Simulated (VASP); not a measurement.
Crystal: CuO.

```
Cu O
1.0
     0.00000    2.11656    2.11656
     2.11656    0.00000    2.11656
     2.11656    2.11656    0.00000
Cu O
1 1
Direct
  0.02950 0.02810 0.90803
  0.47050 0.47190 0.59197
```

Base run:

- Program: VASP 6.6.1
- Functional: PBEsol
- Potentials or basis: VASP PAW PBE potentials, release 64 (Cu, O)
- Cutoff: 520 eV
- k mesh: 11 × 11 × 11
- Occupations: fermi-dirac, width 0.05 eV
- Spin: no spin polarisation

Its results: band gap on the k mesh zero (an odd number of electrons rules out a gap without spin polarisation); pressure 9.8 GPa; largest force 0.861 eV/Å.

The run is repeated on the same cell with these changes: functional from PBEsol to BLYP; further incar settings from ALGO = Normal; EDIFF = 1e-06; NBANDS = 16 to ALGO = Normal; EDIFF = 1e-07; NBANDS = 16. What comes out?

Band gap on the k mesh zero (an odd number of electrons rules out a gap without spin polarisation); pressure 27.2 GPa; largest force 1.112 eV/Å.

Caveats: the cell stands under pressure; the PAW data sets were made with another functional, which shifts forces and pressure a little; an odd number of electrons without spin polarisation forces a metal; a magnetic or distorted state may lie lower; semilocal functionals often make such compounds metallic where correlation or magnetic order opens a gap, which also shifts bond lengths.

Wall times with 2 atoms in the input: PBEsol single point, 2 min; BLYP single point, 2.1 min. They ran on one MPI rank of Intel Xeon Platinum 8375C (Ice Lake). Launch command: `mpirun -np 1 vasp_std > vasp.out`. The times give a sense of scale, and aren't a controlled comparison. The hosts were shared with other jobs.
